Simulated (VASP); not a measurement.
## Pb: single point with PBEsol

Pb:

```
Pb
1.0
     0.00000    2.46706    2.46706
     2.46706    0.00000    2.46706
     2.46706    2.46706    0.00000
Pb
1
Direct
  0.00000 0.00000 0.00000
```

```yaml
Program: VASP 6.6.1
Task: single point
Functional: PBEsol
Potentials_or_basis: VASP PAW PBE potentials, release 64 (Pb_d)
Cutoff: 500 eV
k_mesh: 14 × 14 × 14
Occupations: gaussian, width 0.1 eV
Spin: no spin polarisation
Dipole_correction: no
Further_INCAR_settings: ALGO = Normal; EDIFF = 1e-06; NBANDS = 13
```

- Pressure: -0.1 GPa
- Band gap on the k mesh: zero (bands 7 and 8 overlap by 9.08 eV)

Levels at points of the mesh, in eV from the Fermi level:
| k point | band 5 | band 6 | band 7 | band 8 | band 9 | band 10 |
| --- | --- | --- | --- | --- | --- | --- |
| (0.00, 0.00, 0.00) | -16.88 | -11.87 | 7.45 | 7.45 | 7.45 | 9.74 |
| (0.50, 0.00, 0.00) | -16.74 | -8.18 | -4.30 | 5.59 | 5.59 | 9.20 |
| (0.50, 0.50, 0.00) | -16.71 | -6.74 | -3.36 | 2.02 | 2.02 | 5.36 |

Run time: 34 s on 1 thread of Intel Xeon 8481C, on a shared host, peak memory 0.18 GiB.

Caveat: the PAW data sets were made with another functional, which shifts forces and pressure a little; spin-orbit coupling is left out, which moves the levels of the heavy elements.
